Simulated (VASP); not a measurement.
Set up this calculation in VASP 6.6.1, as the native input.

- Task: single point
- Functional: PBE
- Dispersion: D3(BJ)
- Potentials or basis: VASP PAW PBE potentials, release 64 (Nb_sv, Te, N)
- Cutoff: 600 eV
- k mesh: 6 × 6 × 2
- Occupations: fermi-dirac, width 0.1 eV
- Spin: no spin polarisation
- Dipole correction: no
- Further INCAR settings: ALGO = Normal; EDIFF = 1e-06; NBANDS = 33

The structure of NbTeN lies in POSCAR:

```
NbTeN
1.0
    3.5842730000      0.0000000000      0.0000000000
    0.0000000000      3.5842730000      0.0000000000
    0.0000000000      0.0000000000      9.5461040000
Nb Te N
2 2 2
Direct
    0.5000000000      0.0000000000      0.1143750000
    0.0000000000      0.5000000000      0.8856250000
    0.5000000000      0.0000000000      0.6986270000
    0.0000000000      0.5000000000      0.3013730000
    0.5000000000      0.5000000000      0.0000000000
    0.0000000000      0.0000000000      0.0000000000
```

These files were run (other wordings do the same):

INCAR

```
SYSTEM = NbTeN
PREC = Accurate ; ENCUT = 600
EDIFF = 1E-6 ; ISMEAR = -1
SIGMA = 0.1 ; LREAL = .False.
LASPH = .True. ; NELM = 120
ALGO = Normal ; ISIF = 2
LWAVE = .False. ; LCHARG = .False.
GGA = PE ; IVDW = 12
NBANDS = 33 ; GGA_COMPAT = .False.
```

KPOINTS

```
Automatic mesh
0
Gamma
  6 6 2
  0 0 0
```

Potentials or basis: VASP PAW PBE potentials, release 64 (Nb_sv, Te, N).

Launch:

```console
$ cat potpaw_PBE.64/Nb_sv/POTCAR potpaw_PBE.64/Te/POTCAR potpaw_PBE.64/N/POTCAR > POTCAR
$ mpirun -np 1 vasp_std > vasp.out
```

Results of the run:

```yaml
Pressure: -5.4 GPa
Largest_force: 0.731 eV/Å
Band_gap_on_the_k_mesh: zero (bands 24 and 25 overlap by 0.40 eV)
Dispersion_energy_per_atom: -0.402 eV
```

Caveat: three body term missing; the cell stands under tension; spin-orbit coupling is left out, which moves the levels of the heavy elements.

It took 2.3 min on 1 thread of Intel Xeon 8481C, with other jobs on the host, peak memory 0.31 GiB.
